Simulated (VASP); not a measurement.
# Al2Cu (Pm) in VASP: single point with PBEsol

Aim: the single point of Al2Cu with PBEsol.

Program: VASP 6.6.1. These are calculated values, not measurements. Logs are shortened: lines on timing, memory, paths and dates and some standing lists are left out, and cuts for length are marked.

## Step 1: The cell of the first run

It takes space group Pm (No. 6, monoclinic). Conventional cell: a = 4.084 Å, b = 2.846 Å, c = 12.314 Å, α = 90.00°, β = 95.71°, γ = 90.00°. Al (site symmetry m) has 5 Al at 2.20 to 2.89 Å and 4 Cu at 2.49 to 2.77 Å within 2.9 Å. Within 3.3 Å of Al (site symmetry m) lie 4 Cu at 2.49 Å and 6 Al at 2.85 to 2.89 Å. Al (site symmetry m) has 4 Cu at 2.49 Å and 6 Al at 2.85 to 2.89 Å within 3.3 Å. Al (site symmetry m) has 5 Al at 2.20 to 2.89 Å and 4 Cu at 2.49 Å within 2.9 Å. Within 3.3 Å of Al (site symmetry m) lie 4 Cu at 2.49 Å and 6 Al at 2.85 to 2.89 Å. Within 3.3 Å of Al (site symmetry m) lie 4 Cu at 2.49 Å and 6 Al at 2.85 to 2.89 Å. Cu (site symmetry m) has 8 Al at 2.49 Å and 2 Cu at 2.85 Å within 3.3 Å. Within 3.3 Å of Cu (site symmetry m) lie 8 Al at 2.49 Å and 2 Cu at 2.85 Å.

## Step 2: Single point, PBEsol (the part above a cut slid along it)

INCAR

```
SYSTEM = Al2Cu
  PREC = Accurate
  ENCUT = 520
  EDIFF = 1E-6
  ISMEAR = 0
  SIGMA = 0.15
  LREAL = .FALSE.
  LASPH = .TRUE.
  NELM = 100
  ALGO = Fast
  ISIF = 2
  LWAVE = .FALSE.
  LCHARG = .TRUE.
  GGA = PS
  LELF = .TRUE.
  LVHAR = .TRUE.
  NBANDS = 36
```

KPOINTS

```
regular mesh
0
G
  11 16 4
  0 0 0
```

POSCAR

```
Al2Cu
1.0
    0.0000000000     -4.0841721958      0.0000000000
    0.0000000000      0.0000000000     -2.8463947559
   12.2525165873     -1.2252516587      0.0000000000
Al Cu
6 3
Direct
   -0.0249950000      0.5000000000      0.0833166667
   -0.1249950000      0.5000000000      0.4166500000
   -0.2249950000      0.5000000000      0.7499833333
    0.2250050000      0.5000000000      0.9166500000
    0.4250050000      0.5000000000      0.2499833333
    0.3250050000      0.5000000000      0.5833166667
    0.9250050000      0.0000000000      0.2499833333
    0.8250050000      0.0000000000      0.5833166667
    0.7250050000      0.0000000000      0.9166500000
```

Potentials or basis: VASP PAW PBE potentials, release 64 (Al, Cu).

Run with:

```sh
cat potpaw_PBE.64/Al/POTCAR potpaw_PBE.64/Cu/POTCAR > POTCAR
mpirun -np 1 vasp_std > vasp.out
```

OUTCAR:

```text
SYSTEM = Al2Cu
   PREC = Accurate
   ENCUT = 520
   EDIFF = 1E-6
   ISMEAR = 0
   LREAL = .FALSE.
   LASPH = .TRUE.
   NELM = 100
   ISIF = 2
   GGA = PS

 ion  position               nearest neighbor table
   1  0.975  0.500  0.083-   4 2.20   7 2.49   7 2.49   9 2.77   9 2.77   5 2.89   5 2.89
   2  0.875  0.500  0.417-   7 2.49   7 2.49   8 2.49   8 2.49   5 2.89   6 2.89   5 2.89   6 2.89

   3  0.775  0.500  0.750-   8 2.49   8 2.49   9 2.49   9 2.49   6 2.89   6 2.89   4 2.89   4 2.89

   4  0.225  0.500  0.917-   1 2.20   9 2.49   9 2.49   9 2.49   9 2.49   3 2.89   3 2.89
   5  0.425  0.500  0.250-   7 2.49   7 2.49   7 2.49   7 2.49   1 2.89   1 2.89   2 2.89   2 2.89

   6  0.325  0.500  0.583-   8 2.49   8 2.49   8 2.49   8 2.49   3 2.89   3 2.89   2 2.89   2 2.89

   7  0.925  0.000  0.250-   1 2.49   1 2.49   5 2.49   5 2.49   5 2.49   5 2.49   2 2.49   2 2.49

   8  0.825  0.000  0.583-   3 2.49   3 2.49   6 2.49   6 2.49   6 2.49   6 2.49   2 2.49   2 2.49

   9  0.725  0.000  0.917-   4 2.49   4 2.49   4 2.49   4 2.49   3 2.49   3 2.49   1 2.77   1 2.77

  LATTYP: Found a simple monoclinic cell.
 ALAT       =     4.0841721958
 B/A-ratio  =     0.6969330918
 C/A-ratio  =     3.0149626863
 COS(beta)  =    -0.0995037190

  Lattice vectors:

 A1 = (   0.0000000000,  -4.0841721958,   0.0000000000)
 A2 = (   0.0000000000,   0.0000000000,   2.8463947559)
 A3 = ( -12.2525165873,   1.2252516587,   0.0000000000)

Analysis of symmetry for initial positions (statically):
=====================================================================
 Subroutine PRICEL returns:
 Original cell was already a primitive cell.

 Routine SETGRP: Setting up the symmetry group for a
 simple monoclinic supercell.

 Subroutine GETGRP returns: Found  2 space group operations
 (whereof  2 operations were pure point group operations)
 out of a pool of  4 trial point group operations.

The static configuration has the point symmetry C_1h.

Analysis of symmetry for dynamics (positions and initial velocities):
=====================================================================
 Subroutine PRICEL returns:
 Original cell was already a primitive cell.

 Routine SETGRP: Setting up the symmetry group for a
 simple monoclinic supercell.

 Subroutine GETGRP returns: Found  2 space group operations
 (whereof  2 operations were pure point group operations)
 out of a pool of  4 trial point group operations.

[... 114 lines left out ...]
   EDIFF  = 0.1E-05   stopping-criterion for ELM
   LREAL  =      F    real-space projection
   EDIFFG = 0.1E-04   stopping-criterion for IOM
   NSW    =      0    number of steps for IOM
   IBRION =     -1    ionic relax: 0-MD 1-quasi-New 2-CG
   NFREE  =      0    steps in history (QN), initial steepest desc. (CG)
   ISIF   =      2    stress and relaxation
   ISYM   =      2    0-nonsym 1-usesym 2-fastsym
   POTIM  = 0.5000    time-step for ionic-motion
   TEBEG  =    0.0;   TEEND  =   0.0 temperature during run
   PSTRESS=    0.0 pullay stress
   NELECT =      51.0000    total number of electrons
   NUPDOWN=      -1.0000    fix difference up-down
   EMIN   =  10.00;   EMAX   =-10.00  energy-range for DOS
   EFERMI =   0.00;   METHOD = LEGACY
   ISMEAR =     0;   SIGMA  =   0.15  broadening in eV -4-tet -1-fermi 0-gaus
   EFERMI_NEDOS =   21; number of points for ismear=-14 and -15
   IALGO  =     68    algorithm
   IMIX   =      4    mixing-type and parameters
     AMIX     =   0.40;   BMIX     =  1.00
     AMIX_MAG =   1.60;   BMIX_MAG =  1.00
  volume/ion in A,a.u.               =      15.83       106.80
  Fermi-wavevector in a.u.,A,eV,Ry     =   1.162492  2.196792 18.386753  1.351388
  Thomas-Fermi vector in A             =   2.299053
   LORBIT       =      0    0 simple, 1 ext, 2 COOP (PROOUT), +10 PAW based schemes
   GGA     = PS    functional components
   LHFCALC =     F    Hartree Fock is set to
   AEXX    =    0.0000 exact exchange contribution
   IVDW    =     0    specifies the selected vdW correction
   LEPSILON=     F    determine dielectric tensor
   LRPA    =     F    only Hartree local field effects (RPA)
 non-spin polarized calculation
 RMM-DIIS sequential band-by-band and
 Gauss-broadening in eV      SIGMA  =   0.15
  energy-cutoff  :      520.00
  volume of cell :      142.44
 maximum number of plane-waves:      3861
   NGX = 15   NGY = 11   NGZ = 45

 number of electron      50.9999961 magnetization

 Free energy of the ion-electron system (eV)
  ---------------------------------------------------
  ext. energy  EPLUGINS =         0.00000000
  ---------------------------------------------------
  free energy    TOTEN  =       -36.62289596 eV

  energy without entropy =      -36.59180229  energy(sigma->0) =      -36.60734912

 E-fermi :   7.2493     XC(G=0): -10.5854

 val. band max:        7.2399633596   @ k =  -0.2727   0.2500   0.2500
 cond. band min:       7.2533191813   @ k =   0.0000   0.3125   0.5000
 fundamental gap:      0.0133558217
 Fermi energy:         7.2493143522

 k-point     1 :       0.0000    0.0000    0.0000
  band No.  band energies     occupation
      1      -3.4062      2.00000
      2      -2.5337      2.00000
      3      -2.4806      2.00000
      4       0.3905      2.00000
      5       0.5533      2.00000
      6       1.8670      2.00000
[... 925 lines left out ...]
     35      12.7272      0.00000
     36      13.9970      0.00000

 [... further k-points ...]
[... 5 lines left out ...]
  --------------------------------------------------------------------------------------
  -------------------------------------------------------------------------------------
  Total        6.5095675      1.9217588     -0.3045138      3.7459586      0.0000000      0.0000000
  in kB       73.2214364     21.6164802     -3.4252566     42.1355900      0.0000000      0.0000000
  external PRESSURE =      30.4708867 kB  Pullay stress =       0.0000000 kB

 VOLUME and BASIS-vectors are now :
 -----------------------------------------------------------------------------
  energy-cutoff  :      520.00
  volume of cell :      142.44
      direct lattice vectors                 reciprocal lattice vectors
     0.000000000 -4.084172196  0.000000000    -0.024484766 -0.244847659  0.000000000
     0.000000000  0.000000000 -2.846394756     0.000000000  0.000000000 -0.351321614
    12.252516587 -1.225251659  0.000000000     0.081615886  0.000000000  0.000000000

 POSITION                                       TOTAL-FORCE (eV/Angst)
 -----------------------------------------------------------------------------------
      1.02084     -4.08417     -1.42320         3.061916      1.545184      0.000000
      5.10501     -4.08417     -1.42320         0.019653      0.006993      0.000000
      9.18918     -4.08417     -1.42320         0.189048     -0.047401      0.000000
     11.23127     -2.04209     -1.42320        -3.604695     -1.579172      0.000000
      3.06292     -2.04209     -1.42320         0.144744      0.057722      0.000000
      7.14710     -2.04209     -1.42320        -0.071512      0.006081      0.000000
      3.06292     -4.08417      0.00000        -0.091802      0.068290      0.000000
      7.14710     -4.08417      0.00000         0.068857     -0.003754      0.000000
     11.23127     -4.08417      0.00000         0.283791     -0.053942      0.000000
 -----------------------------------------------------------------------------------
    total drift:                               -0.000289      0.000216      0.000000

  FREE ENERGIE OF THE ION-ELECTRON SYSTEM (eV)
  ---------------------------------------------------
  free  energy   TOTEN  =       -36.6228959596 eV

  energy  without entropy=      -36.5918022861  energy(sigma->0) =      -36.60734912
```

OSZICAR:

```text
N       E                     dE             d eps       ncg     rms          rms(c)
DAV:   1     0.324964185410E+03    0.32496E+03   -0.19827E+04 14904   0.154E+03
DAV:   2    -0.171717754265E+02   -0.34214E+03   -0.32708E+03 14944   0.324E+02
DAV:   3    -0.429984816775E+02   -0.25827E+02   -0.24162E+02 18564   0.117E+02
[... 12 lines left out ...]
RMM:  16    -0.366229235509E+02    0.26612E-04   -0.34378E-04 21235   0.127E-01    0.457E-02
RMM:  17    -0.366228973171E+02    0.26234E-04   -0.10404E-04 18173   0.634E-02    0.192E-02
RMM:  18    -0.366228983072E+02   -0.99009E-06   -0.25810E-05 19963   0.357E-02    0.124E-02
RMM:  19    -0.366228953162E+02    0.29910E-05   -0.17544E-05 17457   0.439E-02    0.963E-03
RMM:  20    -0.366228959596E+02   -0.64337E-06   -0.54905E-06 16700   0.128E-02
   1 F= -.36622896E+02 E0= -.36607349E+02  d E =-.310937E-01
```

stdout:

```text
POSCAR found type information on POSCAR AlCu
 POSCAR found :  2 types and       9 ions
 scaLAPACK will be used
 -----------------------------------------------------------------------------
|                                                                             |
|                                                                             |
|     You enforced a specific xc type in the INCAR file but a different       |
|     I HOPE YOU KNOW WHAT YOU ARE DOING!                                     |
|                                                                             |
 -----------------------------------------------------------------------------

 LDA part: xc-table for (Slater+PW92), standard interpolation
 POSCAR, INCAR and KPOINTS ok, starting setup
 FFT: planning ... GRIDC
 FFT: planning ... GRID_SOFT
 FFT: planning ... GRID
 WAVECAR not read
 entering main loop
```

Wall time 14 min (1 thread of Intel Xeon 6975P-C (Granite Rapids), shared host); peak memory 0.84 GiB.

What came out:

| Quantity | Value |
| --- | --- |
| Free energy | -36.6229 eV |
| Pressure | 3.0 GPa |
| Largest force | 3.935 eV/Å |
| Band gap on the k mesh | zero (an odd number of electrons rules out a gap without spin polarisation) |

Forces on the atoms (eV/Å):
```
Al   3.062  1.545  0.000
Al   0.020  0.007  0.000
Al   0.189 -0.047  0.000
Al  -3.605 -1.579  0.000
Al   0.145  0.058  0.000
Al  -0.072  0.006  0.000
Cu  -0.092  0.068  0.000
Cu   0.069 -0.004  0.000
Cu   0.284 -0.054  0.000
```

Levels at points of the mesh, in eV from the Fermi level:
```
           k point  band 21  band 22  band 23  band 24  band 25  band 26  band 27  band 28  band 29  band 30
(0.00, 0.00, 0.00)    -2.60    -2.21    -1.84    -1.14     0.02     0.64     0.92     1.15     1.94     2.26
(0.00, 0.50, 0.00)    -2.75    -1.42    -1.38    -1.18    -0.93     1.97     2.55     2.68     2.81     2.95
(0.00, 0.00, 0.50)    -3.42    -2.30    -1.69    -1.32     0.43     0.73     0.91     1.95     2.28     2.40
(0.00, 0.50, 0.50)    -2.82    -2.31    -1.70     0.31     0.49     0.52     0.76     2.72     2.86     3.01
```

Caveat: the cell differs from its parent crystal (the part above a cut slid along it); the stress differs along the axes, from -0 to 7 GPa; the PAW data sets were made with another functional, which shifts forces and pressure a little.
